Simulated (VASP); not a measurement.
Wanted: the native input for a VASP 6.6.1 run.

```
Task                   : single point
Functional             : PBE
Potentials or basis    : VASP PAW PBE potentials, release 64 (Fe, Si)
Cutoff                 : 600 eV
k mesh                 : 6 × 6 × 2
Occupations            : gaussian, width 0.1 eV
Spin                   : collinear spin, ferromagnetic start
Starting moments       : [0.96, 0.96, 0.0, 0.0, 0.0, 0.0, 0.0, 0.0] μB
Dipole correction      : no
Further INCAR settings : ALGO = Normal; EDIFF = 1e-06; NBANDS = 34
```

The structure of FeSi3 lies in POSCAR:

```
FeSi3
1.0
    4.0876814574      0.0000000000      0.0000000000
   -2.0438407287      3.5400359847      0.0000000000
    0.0000000000      0.0000000000      7.1153016558
Fe Si
2 6
Direct
    0.3333333333      0.6666666667      0.2500000000
    0.6666666667      0.3333333333      0.7500000000
    0.0000000000      0.0000000000      0.2500000000
    0.0000000000      0.0000000000      0.7500000000
    0.3333333333      0.6666666667      0.5784156108
    0.6666666667      0.3333333333      0.0784156108
    0.3333333333      0.6666666667      0.9215843892
    0.6666666667      0.3333333333      0.4215843892
```

The input as run:

INCAR

```
SYSTEM = FeSi3
ALGO = Normal ; EDIFF = 1E-6
ENCUT = 600 ; GGA = PE
GGA_COMPAT = .False. ; ISIF = 2
ISMEAR = 0 ; ISPIN = 2
LASPH = .True. ; LCHARG = .False.
LMAXMIX = 4 ; LORBIT = 11
LREAL = .False. ; LWAVE = .False.
MAGMOM = 0.96 0.96 0 0 0 0 0 0 ; NBANDS = 34
NELM = 200 ; PREC = Accurate
SIGMA = 0.1
```

KPOINTS

```
k-points
0
Gamma
  6 6 2
  0 0 0
```

Potentials or basis: VASP PAW PBE potentials, release 64 (Fe, Si).

Run with:

```console
$ cat potpaw_PBE.64/Fe/POTCAR potpaw_PBE.64/Si/POTCAR > POTCAR
$ mpirun -np 1 vasp_std > vasp.out
```

Results of the run:

```yaml
Pressure: 0.0 GPa
Band_gap_on_the_k_mesh: zero (filled and empty bands overlap)
Net_moment: 0.00 μB per cell
Valence_electrons_inside_the_program's_atomic_spheres: Fe 7.62; Si 1.61, 1.56 (each value once)
```

Caveat: the k points lie up to 0.44 Å⁻¹ apart, too coarse for converged energies and pressures of a metal.

Wall time 4.7 min on 1 thread of Intel Xeon 8259CL, on a shared host, peak memory 0.37 GiB.
